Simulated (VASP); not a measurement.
Wanted: the native input for a VASP 6.6.1 run.

* Task: relaxation of cell and atoms
* Functional: PBEsol
* Potentials or basis: VASP PAW PBE potentials, release 64 (Cl, Mg)
* Cutoff: 600 eV
* k mesh: 8 × 8 × 8
* Occupations: fermi-dirac, width 0.05 eV
* Spin: no spin polarisation
* Dipole correction: no
* Further INCAR settings: ALGO = Normal; EDIFF = 1e-07; IBRION = 2; EDIFFG = -0.005; NSW = 70; ISIF = 3

The structure of Mg3Cl (L12 type) lies in POSCAR:

```
Mg3Cl
1.0
    4.3396583505      0.0000000000      0.0000000000
    0.0000000000      4.3396583505      0.0000000000
    0.0000000000      0.0000000000      4.3396583505
Cl Mg
1 3
Direct
    0.0000000000      0.0000000000      0.0000000000
    0.0000000000      0.5000000000      0.5000000000
    0.5000000000      0.0000000000      0.5000000000
    0.5000000000      0.5000000000      0.0000000000
```

These files were run (other wordings do the same):

INCAR

```
PREC     = Accurate       # precision mode
ENCUT    = 600            # plane-wave cutoff, eV
EDIFF    = 1E-7           # SCF threshold, eV
ISMEAR   = -1             # smearing method
SIGMA    = 0.05           # smearing width, eV
LREAL    = False          # projectors in reciprocal space
LASPH    = True           # aspherical terms in the spheres
NELM     = 120            # most SCF steps
ALGO     = Normal         # electronic algorithm
ISIF     = 3              # what is computed and relaxed
LWAVE    = False          # write WAVECAR
LCHARG   = False          # write CHGCAR
GGA      = PS             # functional
IBRION   = 2              # ionic algorithm
NSW      = 70             # ionic steps
EDIFFG   = -0.005         # ionic threshold
GGA_COMPAT= False        
NELMIN   = 4
```

KPOINTS

```
Automatic mesh
0
Gamma
  8 8 8
```

Potentials or basis: VASP PAW PBE potentials, release 64 (Cl, Mg).

Launch:

```bash
$ cat potpaw_PBE.64/Cl/POTCAR potpaw_PBE.64/Mg/POTCAR > POTCAR
$ mpirun -np 1 vasp_std > vasp.out
```

Results of the run:

```json
{
 "Relaxed volume": "24.25 Å³/atom",
 "Relaxed cell": "a = 4.595 Å, b = 4.595 Å, c = 4.595 Å, α = 90.00°, β = 90.00°, γ = 90.00°",
 "Space group after relaxing (to 0.1 Å)": "Pm-3m (No. 221)",
 "Energy gained by relaxing": "68.4 meV/atom",
 "Ionic steps": "4",
 "Pressure after relaxing": "0.0 GPa",
 "Band gap on the k mesh": "zero (an odd number of electrons rules out a gap without spin polarisation)"
}
```

Caveat: the volume moved by over 15 % at a fixed basis, so the end points are rough; the PAW data sets were made with another functional, which shifts forces and pressure a little.

Run time: 86 s on 1 thread of Intel Xeon 8481C (shared host), peak memory 0.23 GiB.
